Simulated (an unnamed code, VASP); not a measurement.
**Te2Mo: VASP beside the unnamed code**

POSCAR

```
Te2Mo
1.0
    3.5182000000      0.0000000000      0.0000000000
   -1.7591000000      3.0468505800      0.0000000000
    0.0000000000      0.0000000000     13.9736000000
Te Mo
4 2
Direct
    0.3333333300      0.6666666700      0.6210000000
    0.6666666700      0.3333333300      0.1210000000
    0.3333333300      0.6666666700      0.8790000000
    0.6666666700      0.3333333300      0.3790000000
    0.3333333300      0.6666666700      0.2500000000
    0.6666666700      0.3333333300      0.7500000000
```

Contents of INCAR.step1:

```
SYSTEM = Te2Mo
PREC = Accurate ; ENCUT = 600
ISMEAR = -1 ; SIGMA = 0.02
LREAL = .FALSE. ; LASPH = .TRUE.
NELM = 80 ; GGA = PE
ALGO = Normal ; EDIFF = 1E-4
LWAVE = .TRUE. ; LCHARG = .FALSE.
KPAR = 4
```

INCAR.step2

```
SYSTEM = Te2Mo
PREC = Accurate ; ENCUT = 600
EDIFF = 1E-6 ; ISMEAR = -1
SIGMA = 0.02 ; LREAL = .FALSE.
LASPH = .TRUE. ; NELM = 80
ALGO = Normal ; ISIF = 3
LWAVE = .FALSE. ; LCHARG = .FALSE.
METAGGA = R2SCAN ; LMIXTAU = .TRUE.
IBRION = 2 ; NSW = 80
EDIFFG = -0.01 ; ISTART = 1
KPAR = 4
```

KPOINTS

```
Automatic mesh
0
G
  12 12 2
  0 0 0
```

Input for the unnamed code:

```yaml
crystal:
  lattice:
    - [3.5182, 0.0, 0.0]
    - [-1.7591, 3.04685058, 0.0]
    - [0.0, 0.0, 13.9736]
  atoms:
    - { symbol: Te, position: [0.33333333, 0.66666667, 0.621] }
    - { symbol: Te, position: [0.66666667, 0.33333333, 0.121] }
    - { symbol: Te, position: [0.33333333, 0.66666667, 0.879] }
    - { symbol: Te, position: [0.66666667, 0.33333333, 0.379] }
    - { symbol: Mo, position: [0.33333333, 0.66666667, 0.25] }
    - { symbol: Mo, position: [0.66666667, 0.33333333, 0.75] }
  symmetry: { tolerance: 0.0003 }
hamiltonian:
  xc: r2scan
  pseudopotentials: { kind: paw, paw: { folder: soft_1 } }
basis:
  ecutwfc: 500
magnetization:
  spin_polarized: false
scf:
  occupations: { method: fermi_dirac, width: 0.02 }
kpoints:
  mp_grid: { grid: [12, 12, 2], shift: [0, 0, 0] }
output:
  forces: true
  stress: true
  eigenvalues: true
relax:
  max_steps: 60
  cell: {}
```

Alike in both runs: task relaxation of cell and atoms; functional r2SCAN; k mesh 12 × 12 × 2; occupations fermi-dirac, width 0.02 eV; no spin polarisation.

|  | VASP | unnamed code |
| --- | --- | --- |
| version | VASP 6.6.1 | unnamed code |
| potentials or method | VASP PAW PBE potentials, release 64 (Te, Mo_sv) | PAW plane waves |
| plane-wave cutoff (eV) | 600 | 500 |
| valence electrons in the cell | 52 | 92 |

VASP gave:

* gap on the k mesh at the Fermi level, each at its own relaxed structure (eV): 1.06
* relaxed volume (Å³/atom): 27.01
* relaxed length of the cell vector where the two differ most in proportion (Å): 14.736

Task: What did the unnamed code give for the same quantities?

Result: gap on the k mesh at the Fermi level, each at its own relaxed structure (eV): 1.06; relaxed volume (Å³/atom): 26.99; relaxed length of the cell vector where the two differ most in proportion (Å): 14.727.

VASP's potentials were made for PBE, not for r2SCAN. VASP's potentials hold 52 valence electrons a cell and the unnamed code's 92, so a difference there can come from the potentials and not from the codes.

Neither program's run includes spin-orbit coupling.

Run times:

|  | VASP | unnamed code |
| --- | --- | --- |
| wall time | not given | 144 s |
| run on | 4 cores (one MPI rank each) | 2 threads |
| processor | virtual AMD Turin | Arm Neoverse V2 |
| launch command | `mpirun -np 4 vasp_std > vasp.out` | `dft run input.yaml --threads 2 --pin off --max-ram 5632MiB --backend cpu --events-out ev --progress --plain --runs-dir out` |

Each time is that of a single run on a host shared with other jobs, which can slow it. The unnamed code's time covers its whole relaxation, of 7 steps. The unnamed code was a development build. These times show the scale of the cost.
